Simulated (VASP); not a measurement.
**Ni3Ge: single point with PBEsol**

Crystal: Ni3Ge.

```
Ni Ge
1.0
     3.49213    0.03304    0.01335
     0.03304    3.51891   -0.03450
     0.01335   -0.03450    3.51994
Ni Ge
3 1
Direct
  0.47395 0.02326 0.51244
  0.97756 0.46256 0.49582
  0.46633 0.50021 0.96366
  0.99678 0.02759 0.99531
```

```yaml
Program: VASP 6.6.1
Task: single point
Functional: PBEsol
Potentials_or_basis: VASP PAW PBE potentials, release 64 (Ni_sv_GW, Ge_d)
Cutoff: 590 eV
k_mesh: 2 × 2 × 2
Occupations: gaussian, width 0.1 eV
Spin: no spin polarisation
Dipole_correction: no
Second_run: valence_matched
Further_INCAR_settings: ALGO = Normal; EDIFF = 1e-06; NBANDS = 42
```

```
Pressure               : 3.6 GPa
Largest force          : 2.709 eV/Å
Band gap on the k mesh : zero (band 34 reaches 9.02 eV, above the bottom of band 35 at 8.84 eV)
```

Forces in eV/Å, atoms in the order of the input:
```
Ni   0.772 -2.141 -1.468
Ni  -0.532  2.290 -0.796
Ni   0.679  1.502  2.012
Ge  -0.919 -1.650  0.252
```

Stress tensor (GPa, compression positive):
```
 5.44 -1.96 -1.31
-1.96  0.95  4.22
-1.31  4.22  4.29
```

Levels at points of the mesh, in eV from the Fermi level:
```csv
k point,band 30,band 31,band 32,band 33,band 34,band 35,band 36,band 37,band 38,band 39
"(0.00, 0.00, 0.00)",-0.55,-0.50,-0.17,-0.02,0.00,0.01,0.05,4.22,6.95,7.17
"(0.50, 0.00, 0.00)",-1.15,-1.01,-0.97,-0.56,0.00,3.89,4.03,4.94,5.93,6.17
"(0.00, 0.50, 0.00)",-1.21,-1.14,-0.89,-0.58,0.00,3.69,3.76,5.16,6.05,6.32
"(0.50, 0.50, 0.00)",-1.33,-1.09,-1.03,-0.81,-0.77,0.64,0.77,5.89,6.89,8.76
"(0.00, 0.00, 0.50)",-1.22,-1.16,-0.99,-0.55,-0.01,3.55,3.95,5.31,6.01,6.25
"(0.50, 0.00, 0.50)",-1.39,-1.12,-1.05,-0.84,-0.75,0.66,0.71,5.32,7.51,8.67
"(0.00, 0.50, 0.50)",-1.33,-1.03,-1.02,-0.88,-0.83,0.60,0.79,5.81,7.21,8.81
"(0.50, 0.50, 0.50)",-1.24,-1.14,-1.09,-0.47,-0.25,-0.18,-0.05,0.85,4.19,4.30
```

Wall time 20 s on 1 thread of AMD EPYC 9R45 96-Core Processor (Zen 5) (shared host), peak memory 0.14 GiB.

Caveat: the k points lie up to 0.90 Å⁻¹ apart; the PAW data sets were made with another functional, which shifts forces and pressure a little. Spin polarisation is off, so any magnetic state and its effect on volume and gap are missing.
